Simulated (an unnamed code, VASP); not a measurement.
## One calculation of TiSi2, two programs

File INCAR:

```
SYSTEM = TiSi2
ALGO     = Normal         ! electronic algorithm
EDIFF    = 1E-7           ! SCF threshold, eV
ENCUT    = 520            ! plane-wave cutoff, eV
GGA      = PS             ! functional
ISIF     = 2              ! what is computed and relaxed
ISMEAR   = 0              ! smearing method
LASPH    = .TRUE.         ! aspherical terms in the spheres
LCHARG   = .TRUE.         ! write CHGCAR
LELF     = .TRUE.         ! ELF
LREAL    = .FALSE.        ! projectors in reciprocal space
LVHAR    = .TRUE.       
LWAVE    = .FALSE.        ! write WAVECAR
NBANDS   = 29             ! bands
NELM     = 100            ! most SCF steps
PREC     = Accurate       ! precision mode
SIGMA    = 0.1            ! smearing width, eV
```

The input KPOINTS:

```
k-points
0
G
  10 10 10
  0 0 0
```

Contents of POSCAR:

```
TiSi2
1.0
    1.7584749826     -6.6738022905      0.0000000000
    1.7584749826      6.6738022905      0.0000000000
    0.0000000000      0.0000000000      3.5555051250
Ti Si
2 4
Direct
    0.8975175633      0.1024824367      0.7500000000
    0.1024824367      0.8975175633      0.2500000000
    0.5599951696      0.4400048304      0.7500000000
    0.4400048304      0.5599951696      0.2500000000
    0.2497243708      0.7502756292      0.7500000000
    0.7502756292      0.2497243708      0.2500000000
```

Input for the unnamed code:

```yaml
crystal:
  lattice:
    - [1.7584749826, -6.6738022905, 0.0]
    - [1.7584749826, 6.6738022905, 0.0]
    - [0.0, 0.0, 3.555505125]
  atoms:
    - { symbol: Ti, position: [0.8975175633, 0.1024824367, 0.75] }
    - { symbol: Ti, position: [0.1024824367, 0.8975175633, 0.25] }
    - { symbol: Si, position: [0.5599951696, 0.4400048304, 0.75] }
    - { symbol: Si, position: [0.4400048304, 0.5599951696, 0.25] }
    - { symbol: Si, position: [0.2497243708, 0.7502756292, 0.75] }
    - { symbol: Si, position: [0.7502756292, 0.2497243708, 0.25] }
basis:
  ecutwfc: 600.0
kpoints:
  mp_grid: { grid: [10, 10, 10] }
hamiltonian:
  xc: pbesol
  pseudopotentials: { kind: paw, paw: { folder: soft_1 } }
scf:
  occupations: { method: gaussian, width: 0.1 }
output:
  forces: true
  stress: true
  eigenvalues: true
```

Alike in both runs: task single point; functional PBEsol; k mesh 10 × 10 × 10; occupations gaussian, width 0.1 eV; no spin polarisation.

```csv
,VASP,unnamed code
version,VASP 6.6.1,unnamed code
potentials or method,"VASP PAW PBE potentials, release 64 (Ti_sv, Si)","scalar-relativistic, plane waves, PAW"
plane-wave cutoff (eV),520,600
valence electrons in the cell,40,40
```

The unnamed code gave:

```
gap on the k mesh at the Fermi level (eV) : none
pressure (GPa)                            : 0.0
```

**Question.** Estimate VASP's values.

**Answer.** gap on the k mesh at the Fermi level (eV): none; pressure (GPa): 0.1.

VASP's potentials were made for PBE, not for PBEsol, and the unnamed code warns of the same on its side. A gap of «none» marks a metal or a gap that the smearing closes.

Cost of the runs:

|  | unnamed code | VASP |
| --- | --- | --- |
| wall time | 8.6 s | not given |
| run on | 4 threads | 1 core |
| processor | Intel Xeon Platinum 8259CL (Skylake/Cascade Lake) | AMD EPYC 7R13 (Zen 3) |
| launch command | `dft run input.yaml --threads 4 --pin off --max-ram 10240MiB --backend cpu --events-out ev --progress --plain --runs-dir out` | `mpirun -np 1 vasp_std > vasp.out` |

Each run was timed once on a host shared with other jobs, which can slow it. A time includes anything else that the run computed. The unnamed code was a development build.
